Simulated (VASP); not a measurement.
Write the native input for VASP 6.6.1 that does the following.

```yaml
Task: relaxation of shape and atoms at fixed volume
Functional: PBE
Potentials_or_basis: VASP PAW PBE potentials, release 64 (Ni)
Cutoff: 600 eV
k_mesh: 20 × 20 × 10
Occupations: gaussian, width 0.05 eV
Spin: non-collinear spin, typed start, spin-orbit coupling
Starting_moments: "[[0.0, 0.0, 0.72], [0.0, 0.0, 0.72]] μB"
Dipole_correction: no
Further_INCAR_settings: ALGO = Normal; EDIFF = 1e-07; IBRION = 2; EDIFFG = -0.01; NSW = 60; ISIF = 4
```

The structure of Ni lies in POSCAR:

```
Ni
1.0
    2.4803882376      0.0000000000      0.0000000000
   -1.2401941188      2.1480792250      0.0000000000
    0.0000000000      0.0000000000      4.0839147606
Ni
2
Direct
    0.3333333333      0.6666666667      0.7500000000
    0.6666666667      0.3333333333      0.2500000000
```

This isn't the form of Ni at room conditions, which is fcc.

One way to write it, as run:

INCAR

```
SYSTEM = Ni
  PREC = Accurate
  ENCUT = 600
  EDIFF = 1E-7
  ISMEAR = 0
  SIGMA = 0.05
  LREAL = .FALSE.
  LASPH = .TRUE.
  NELM = 150
  ALGO = Normal
  ISIF = 4
  LWAVE = .FALSE.
  LCHARG = .FALSE.
  MAGMOM = 0 0 0.72 0 0 0.72
  LORBIT = 11
  LSORBIT = .TRUE.
  GGA_COMPAT = .FALSE.
  LORBMOM = .TRUE.
  LMAXMIX = 4
  GGA = PE
  IBRION = 2
  NSW = 60
  EDIFFG = -0.01
  KPAR = 4
```

KPOINTS

```
regular mesh
0
G
  20 20 10
  0 0 0
```

Potentials or basis: VASP PAW PBE potentials, release 64 (Ni).

Command:

```bash
$ cat potpaw_PBE.64/Ni/POTCAR > POTCAR
$ mpirun -np 4 vasp_ncl > vasp.out
```

Results of the run:

| Property | Result |
| --- | --- |
| Pressure after relaxing | 0.6 GPa |
| Net moment | 1.25 μB per cell |
| Valence electrons inside the program's atomic spheres | Ni 9.31 |

Run time: 3.6 min on 4 MPI ranks on AMD EPYC 9R45 (Zen 5), on a shared host, peak memory 0.53 GiB a rank.
